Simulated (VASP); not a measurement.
# CsI (Pm-3m) in VASP: a series of runs

Aim: see how the results for CsI move with the level of theory and the settings. Levels: RPBE+D3(BJ), revPBE+D4. Tasks: single point.

Everything below comes from runs of VASP 6.6.1. Logs are shortened: lines on timing, memory, paths and dates and some standing lists are left out, and cuts for length are marked.

### 1 The cell of the first run

It takes space group Pm-3m (No. 221, cubic). Conventional cell: a = 4.536 Å, b = 4.536 Å, c = 4.536 Å, α = 90.00°, β = 90.00°, γ = 90.00°. Within 5.2 Å of Cs (site symmetry m-3m) lie 8 I at 3.93 Å and 6 Cs at 4.54 Å. I (site symmetry m-3m) has 8 Cs at 3.93 Å and 6 I at 4.54 Å within 5.2 Å.

### 2 Single point, RPBE+D3(BJ)

The input, INCAR:

```
SYSTEM = CsI
  PREC = Accurate
  ENCUT = 500
  EDIFF = 1E-6
  ISMEAR = -1
  SIGMA = 0.05
  LREAL = .False.
  LASPH = .True.
  NELM = 120
  ALGO = Normal
  ISIF = 2
  LWAVE = .False.
  LCHARG = .False.
  GGA = RP
  IVDW = 12
  NBANDS = 15
  GGA_COMPAT = .False.
```

The input, KPOINTS:

```
Automatic mesh
0
Gamma
  6 6 6
  0 0 0
```

The input, POSCAR:

```
CsI
1.0
    4.5360500832      0.0000000000      0.0000000000
    0.0000000000      4.5360500832      0.0000000000
    0.0000000000      0.0000000000      4.5360500832
Cs I
1 1
Direct
    0.0000000000      0.0000000000      0.0000000000
    0.5000000000      0.5000000000      0.5000000000
```

Potentials or basis: VASP PAW PBE potentials, release 64 (Cs_sv, I).

Started as:

```bash
> cat potpaw_PBE.64/Cs_sv/POTCAR potpaw_PBE.64/I/POTCAR > POTCAR
> mpirun -np 1 vasp_std > vasp.out
```

OUTCAR:

```text
SYSTEM = CsI
   PREC = Accurate
   ENCUT = 500
   EDIFF = 1E-6
   ISMEAR = -1
   LREAL = .False.
   LASPH = .True.
   NELM = 120
   ISIF = 2
   GGA = RP
   IVDW = 12
 IVDW          = 12

 ion  position               nearest neighbor table
   1  0.000  0.000  0.000-
   2  0.500  0.500  0.500-

  LATTYP: Found a simple cubic cell.
 ALAT       =     4.5360500832

  Lattice vectors:

 A1 = (   4.5360500832,   0.0000000000,   0.0000000000)
 A2 = (   0.0000000000,   4.5360500832,   0.0000000000)
 A3 = (   0.0000000000,   0.0000000000,   4.5360500832)

Analysis of symmetry for initial positions (statically):
=====================================================================
 Subroutine PRICEL returns:
 Original cell was already a primitive cell.

 Routine SETGRP: Setting up the symmetry group for a
 simple cubic supercell.

 Subroutine GETGRP returns: Found 48 space group operations
 (whereof 48 operations were pure point group operations)
 out of a pool of 48 trial point group operations.

The static configuration has the point symmetry O_h .

Analysis of symmetry for dynamics (positions and initial velocities):
=====================================================================
 Subroutine PRICEL returns:
 Original cell was already a primitive cell.

 Routine SETGRP: Setting up the symmetry group for a
 simple cubic supercell.

 Subroutine GETGRP returns: Found 48 space group operations
 (whereof 48 operations were pure point group operations)
 out of a pool of 48 trial point group operations.

The dynamic configuration has the point symmetry O_h .

 Subroutine INISYM returns: Found 48 space group operations
 (whereof 48 operations are pure point group operations),
 and found     1 'primitive' translations

----------------------------------------------------------------------------------------

                                     Primitive cell

  volume of cell :      93.3326

  direct lattice vectors                    reciprocal lattice vectors
     4.536050083  0.000000000  0.000000000     0.220456120  0.000000000  0.000000000
     0.000000000  4.536050083  0.000000000     0.000000000  0.220456120  0.000000000
     0.000000000  0.000000000  4.536050083     0.000000000  0.000000000  0.220456120

  length of vectors
     4.536050083  4.536050083  4.536050083     0.220456120  0.220456120  0.220456120
[... 82 lines left out ...]
   ISIF   =      2    stress and relaxation
   ISYM   =      2    0-nonsym 1-usesym 2-fastsym
   POTIM  = 0.5000    time-step for ionic-motion
   TEBEG  =    0.0;   TEEND  =   0.0 temperature during run
   PSTRESS=    0.0 pullay stress
   NELECT =      16.0000    total number of electrons
   NUPDOWN=      -1.0000    fix difference up-down
   EMIN   =  10.00;   EMAX   =-10.00  energy-range for DOS
   EFERMI =   0.00;   METHOD = LEGACY
   ISMEAR =    -1;   SIGMA  =   0.05  broadening in eV -4-tet -1-fermi 0-gaus
   EFERMI_NEDOS =   21; number of points for ismear=-14 and -15
   IALGO  =     38    algorithm
   IMIX   =      4    mixing-type and parameters
     AMIX     =   0.40;   BMIX     =  1.00
     AMIX_MAG =   1.60;   BMIX_MAG =  1.00
  volume/ion in A,a.u.               =      46.67       314.92
  Fermi-wavevector in a.u.,A,eV,Ry     =   0.909432  1.718578 11.252928  0.827067
  Thomas-Fermi vector in A             =   2.033476
   LORBIT       =      0    0 simple, 1 ext, 2 COOP (PROOUT), +10 PAW based schemes
   GGA     = RP    functional components
   LHFCALC =     F    Hartree Fock is set to
   AEXX    =    0.0000 exact exchange contribution
   IVDW    =    12    specifies the selected vdW correction
   LEPSILON=     F    determine dielectric tensor
   LRPA    =     F    only Hartree local field effects (RPA)
 non-spin polarized calculation
  energy-cutoff  :      500.00
  volume of cell :       93.33
 maximum number of plane-waves:      2401
 NGX is ok and might be reduce to    36
   NGX = 17   NGY = 17   NGZ = 17

 number of electron      16.0000002 magnetization

 Free energy of the ion-electron system (eV)
  ---------------------------------------------------
  ext. energy  EPLUGINS =         0.00000000
  ---------------------------------------------------
  free energy    TOTEN  =        -4.94398739 eV

  energy without entropy =       -4.94398739  energy(sigma->0) =       -4.94398739

 E-fermi :   2.1433     XC(G=0):  -7.5917

 val. band max:        1.0538369796   @ k =   0.5000   0.5000   0.0000
 cond. band min:       5.2773010718   @ k =   0.0000   0.0000   0.0000
 fundamental gap:      4.2234640923
 Fermi energy:         2.1432549408

 k-point     1 :       0.0000    0.0000    0.0000
  band No.  band energies     occupation
      1     -19.3486      2.00000
      2      -9.5913      2.00000
      3      -6.0599      2.00000
      4      -6.0599      2.00000
      5      -6.0599      2.00000
      6       0.9708      2.00000
      7       0.9708      2.00000
      8       0.9708      2.00000
      9       5.2773      0.00000
     10       5.3927      0.00000
     11       5.3927      0.00000
     12       8.9095      0.00000
     13       8.9095      0.00000
     14       8.9095      0.00000
[... 329 lines left out ...]
      2      -9.3047      2.00000
      3      -6.3115      2.00000
      4      -6.3115      2.00000
      5      -6.3115      2.00000
      6      -0.2663      2.00000
      7      -0.2663      2.00000
      8      -0.2663      2.00000
      9       8.4812      0.00000
     10       8.4812      0.00000
     11       8.4812      0.00000
     12       9.1020      0.00000
     13       9.1020      0.00000
     14       9.1020      0.00000
     15      10.9393      0.00000

------------------------ aborting loop because EDIFF is reached ----------------------------------------

 Edisp (eV)   -2.60015

 E8    (eV) :    -1.8811

  FORCE on cell =-STRESS in cart. coord.  units (eV):
  Direction    XX          YY          ZZ          XY          YZ          ZX
  --------------------------------------------------------------------------------------
  -------------------------------------------------------------------------------------
  Total      -3.58587    -3.58587    -3.58587     0.00000     0.00000    -0.00000
  in kB     -61.55611   -61.55611   -61.55611     0.00000     0.00000    -0.00000
  external pressure =      -61.56 kB  Pullay stress =        0.00 kB

 VOLUME and BASIS-vectors are now :
 -----------------------------------------------------------------------------
  energy-cutoff  :      500.00
  volume of cell :       93.33
      direct lattice vectors                 reciprocal lattice vectors
     4.536050083  0.000000000  0.000000000     0.220456120  0.000000000  0.000000000
     0.000000000  4.536050083  0.000000000     0.000000000  0.220456120  0.000000000
     0.000000000  0.000000000  4.536050083     0.000000000  0.000000000  0.220456120

 POSITION                                       TOTAL-FORCE (eV/Angst)
 -----------------------------------------------------------------------------------
      0.00000      0.00000      0.00000         0.000000      0.000000      0.000000
      2.26803      2.26803      2.26803         0.000000      0.000000      0.000000
 -----------------------------------------------------------------------------------
    total drift:                               -0.000000      0.000000      0.000000

  FREE ENERGIE OF THE ION-ELECTRON SYSTEM (eV)
  ---------------------------------------------------
  free  energy   TOTEN  =        -7.5441359071 eV

  energy  without entropy=       -7.5441359070  energy(sigma->0) =       -7.54413591
```

It took 12 s on 1 thread of Intel Xeon 6975P-C (Granite Rapids), shared host; peak memory 0.21 GiB.

What came out:

* Free energy: -7.5441 eV
* Pressure: -6.2 GPa
* Band gap on the k mesh: 4.22 eV, indirect (least direct gap 4.31 eV)
* Dispersion energy per atom: -1.300 eV

Caveat: the PAW data sets were made with another functional, which shifts forces and pressure a little; spin-orbit coupling is left out, which moves the levels of the heavy elements. A k mesh can miss the band edges.

### 3 Single point, revPBE+D4

The input, INCAR:

```
SYSTEM = CsI
PREC = Accurate
ENCUT = 500
EDIFF = 1E-6
ISMEAR = -1
SIGMA = 0.05
LREAL = .FALSE.
LASPH = .TRUE.
NELM = 120
ALGO = Normal
ISIF = 2
LWAVE = .FALSE.
LCHARG = .TRUE.
GGA = RE
IVDW = 13
LELF = .TRUE.
LVHAR = .TRUE.
NBANDS = 15
GGA_COMPAT = .FALSE.
```

The input, KPOINTS:

```
regular mesh
0
G
  6 6 6
  0 0 0
```

POSCAR is that of step 2.

Potentials or basis: VASP PAW PBE potentials, release 64 (Cs_sv, I).

Started as:

```bash
> cat potpaw_PBE.64/Cs_sv/POTCAR potpaw_PBE.64/I/POTCAR > POTCAR
> mpirun -np 1 vasp_std > vasp.out
```

It took 12 s on 1 thread of Intel Xeon 6975P-C (Granite Rapids), shared host; peak memory 0.21 GiB.

Results (log left out):

| Item | Value |
| --- | --- |
| Free energy | -5.5279 eV |
| Pressure | 1.1 GPa |
| Band gap on the k mesh | 4.16 eV, indirect (least direct gap 4.25 eV) |
| Dispersion energy per atom | -0.270 eV |

Levels at points of the mesh, in eV from the valence-band top:
| k point | band 6 | band 7 | band 8 | band 9 | band 10 | band 11 |
| --- | --- | --- | --- | --- | --- | --- |
| (0.00, 0.00, 0.00) | -0.08 | -0.08 | -0.08 | 4.16 | 4.30 | 4.30 |
| (0.50, 0.00, 0.00) | -1.56 | -0.25 | -0.25 | 5.35 | 6.74 | 6.92 |
| (0.50, 0.50, 0.00) | -0.86 | -0.86 | 0.00 | 4.42 | 5.06 | 6.19 |
| (0.50, 0.50, 0.50) | -1.33 | -1.33 | -1.33 | 7.39 | 7.39 | 7.39 |

Caveat: the PAW data sets were made with another functional, which shifts forces and pressure a little; spin-orbit coupling is left out, which moves the levels of the heavy elements. A k mesh can miss the band edges.

### 4 Single point, RPBE+D3(BJ)

This run uses another cell than the first one, of 47.62 Å³/atom, 1.020 times its volume.

Changes to INCAR since step 3:

```diff
@@ -12,7 +12,5 @@
 LWAVE = .FALSE.
-LCHARG = .TRUE.
-GGA = RE
-IVDW = 13
-LELF = .TRUE.
-LVHAR = .TRUE.
+LCHARG = .FALSE.
+GGA = RP
+IVDW = 12
 NBANDS = 15
```

KPOINTS is that of step 3.

The input, POSCAR:

```
CsI
1.0
    4.5667000000      0.0000000000      0.0000000000
    0.0000000000      4.5667000000      0.0000000000
    0.0000000000      0.0000000000      4.5667000000
Cs I
1 1
Direct
    0.0000000000      0.0000000000      0.0000000000
    0.5000000000      0.5000000000      0.5000000000
```

Started as:

```bash
> cat potpaw_PBE.64/Cs_sv/POTCAR potpaw_PBE.64/I/POTCAR > POTCAR
> mpirun -np 1 vasp_std > vasp.out
```

It took 11 s on 1 thread of Intel Xeon 6975P-C (Granite Rapids), shared host; peak memory 0.21 GiB.

It converged, with:

```yaml
Free_energy: -7.4715 eV
Pressure: -6.1 GPa
Band_gap_on_the_k_mesh: 4.16 eV, indirect (least direct gap 4.24 eV)
Dispersion_energy_per_atom: -1.250 eV
```

Levels at points of the mesh, in eV from the valence-band top:
| k point | band 6 | band 7 | band 8 | band 9 | band 10 | band 11 |
| --- | --- | --- | --- | --- | --- | --- |
| (0.00, 0.00, 0.00) | -0.09 | -0.09 | -0.09 | 4.16 | 4.37 | 4.37 |
| (0.50, 0.00, 0.00) | -1.50 | -0.23 | -0.23 | 5.39 | 6.71 | 6.92 |
| (0.50, 0.50, 0.00) | -0.84 | -0.84 | 0.00 | 4.46 | 5.09 | 6.21 |
| (0.50, 0.50, 0.50) | -1.27 | -1.27 | -1.27 | 7.37 | 7.37 | 7.37 |

Caveat: the PAW data sets were made with another functional, which shifts forces and pressure a little; spin-orbit coupling is left out, which moves the levels of the heavy elements.

### 5 Overview

```tsv
level	cell	gap on the mesh (eV)	pressure (GPa)
RPBE+D3(BJ)	a = 4.536 Å, 2 atoms	4.22	-6.2
revPBE+D4	a = 4.536 Å, 2 atoms	4.16	1.1
RPBE+D3(BJ)	a = 4.567 Å, 2 atoms	4.16	-6.1
```

Alike in all rows: task single point; potentials or basis VASP PAW PBE potentials, release 64 (Cs_sv, I); no spin polarisation; k mesh 6 × 6 × 6; cutoff (eV) 500; smearing fermi-dirac 0.05 eV.

Caveats: the PAW data sets were made with another functional, which shifts forces and pressure a little; spin-orbit coupling is left out, which moves the levels of the heavy elements.

Absolute energies hang on the potentials; compare differences alone.
